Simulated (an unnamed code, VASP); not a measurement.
**One calculation of Cs, two programs**

Contents of INCAR:

```
SYSTEM = Cs
PREC     = Accurate       ! precision mode
ENCUT    = 520            ! plane-wave cutoff, eV
EDIFF    = 1E-7           ! SCF threshold, eV
ISMEAR   = 0              ! smearing method
SIGMA    = 0.15           ! smearing width, eV
LREAL    = .False.        ! projectors in reciprocal space
LASPH    = .True.         ! aspherical terms in the spheres
NELM     = 60             ! most SCF steps
ALGO     = Fast           ! electronic algorithm
ISIF     = 2              ! what is computed and relaxed
LWAVE    = .False.        ! write WAVECAR
LCHARG   = .False.        ! write CHGCAR
GGA      = PE             ! functional
NBANDS   = 10             ! bands
```

KPOINTS

```
Automatic mesh
0
Gamma
  12 12 12
  0 0 0
```

The input POSCAR:

```
Cs
1.0
   -3.0225000000      2.5691250000      3.0225000000
    3.0225000000     -2.5691250000      3.0225000000
    3.0225000000      2.5691250000     -3.0225000000
Cs
1
Direct
    0.0000000000      0.0000000000      0.0000000000
```

Input for the unnamed code:

```yaml
crystal:
  lattice:
    - [-3.0225, 2.569125, 3.0225]
    - [3.0225, -2.569125, 3.0225]
    - [3.0225, 2.569125, -3.0225]
  atoms:
    - { symbol: Cs, position: [0.0, 0.0, 0.0] }
basis:
  ecutwfc: 420
kpoints:
  mp_grid: { grid: [12, 12, 12] }
hamiltonian:
  xc: pbe
scf:
  occupations: { method: gaussian, width: 0.15 }
output:
  forces: true
  stress: true
  eigenvalues: true
```

Change from the starting cell: strain -0.1500 x Voigt [0, 1, 0, 0, 0, 0], atoms carried along.

Alike in both runs: task single point; functional PBE; k mesh 12 × 12 × 12; occupations gaussian, width 0.15 eV; no spin polarisation.

|  | VASP | unnamed code |
| --- | --- | --- |
| version | VASP 6.6.1 | unnamed code |
| potentials or method | VASP PAW PBE potentials, release 64 (Cs_sv) | scalar-relativistic, plane waves, PAW |
| plane-wave cutoff (eV) | 520 | 420 |
| valence electrons in the cell | 9 | 9 |

```csv
,VASP,unnamed code,unnamed code less VASP
gap on the k mesh at the Fermi level (eV),none,none,-
pressure (GPa),0.6,0.6,+0.01
"traceless stress, the component that is largest in VASP (GPa)",0.18,0.18,0.000
```

A gap of «none» marks a metal or a gap that the smearing closes.

Spin-orbit coupling is off throughout.
